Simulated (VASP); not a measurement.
Write the native input for VASP 6.6.1 that does the following.

- Task: single point
- Functional: r2SCANh
- Potentials or basis: VASP PAW PBE potentials, release 64 (C)
- Cutoff: 710 eV
- k mesh: 6 × 6 × 2
- Occupations: fermi-dirac, width 0.05 eV
- Spin: no spin polarisation
- Dipole correction: no
- Grid for exact exchange (PRECFOCK): Normal
- Second try: not_converged
- Further INCAR settings: ALGO = All; EDIFF = 1e-06; NBANDS = 11
- Share of exact exchange: 0.1

The system is C, a slab with vacuum.

```xyz
2
Lattice="2.4562 0.0000 0.0000 -1.2281 2.1271 0.0000 0.0000 0.0000 8.5238" Properties=species:S:1:pos:R:3 pbc="T T T"
C     1.2281    0.7090    0.0000
C     0.0000    1.4181    0.0000
```

One way to write it, as run:

POSCAR

```
C
1.0
    2.4561701622      0.0000000000      0.0000000000
   -1.2280850811      2.1271057565      0.0000000000
    0.0000000000      0.0000000000      8.5238033600
C
2
Direct
    0.6666666667      0.3333333333      0.0000000000
    0.3333333333      0.6666666667      0.0000000000
```

INCAR.step1

```
PREC = Accurate
ENCUT = 710
EDIFF = 1E-5
ISMEAR = -1
SIGMA = 0.05
LREAL = False
LASPH = True
NELM = 300
ALGO = All
ISIF = 2
LWAVE = True
LCHARG = False
NBANDS = 11
GGA = PE
GGA_COMPAT = False
ISEARCH = 1
KPAR = 4
```

INCAR.step2

```
PREC = Accurate
ENCUT = 710
EDIFF = 1E-6
ISMEAR = -1
SIGMA = 0.05
LREAL = False
LASPH = True
NELM = 300
ALGO = All
ISIF = 2
LWAVE = False
LCHARG = False
METAGGA = R2SCAN
LHFCALC = True
AEXX = 0.1
LMIXTAU = True
PRECFOCK = Normal
NBANDS = 11
ISTART = 1
GGA_COMPAT = False
ISEARCH = 1
KPAR = 4
```

KPOINTS

```
Automatic mesh
0
Gamma
  6 6 2
```

Potentials or basis: VASP PAW PBE potentials, release 64 (C).

Run with:

```console
$ cat potpaw_PBE.64/C/POTCAR > POTCAR
$ cp INCAR.step1 INCAR
$ mpirun -np 4 vasp_std > vasp.out
$ cp INCAR.step2 INCAR
$ mpirun -np 4 vasp_std > vasp.out
```

It gave:

```json
{"Band gap on the k mesh": "zero (filled and empty bands touch)"}
```

Caveat: the k points lie up to 0.49 Å⁻¹ apart; there is no dipole correction, which matters where the two faces differ.

Run time: 3.3 min on 4 MPI ranks on Intel(R) Xeon(R) Platinum 8259CL CPU @ 2.50GHz (Skylake/Cascade Lake), on a shared host, peak memory 0.22 GiB a rank.
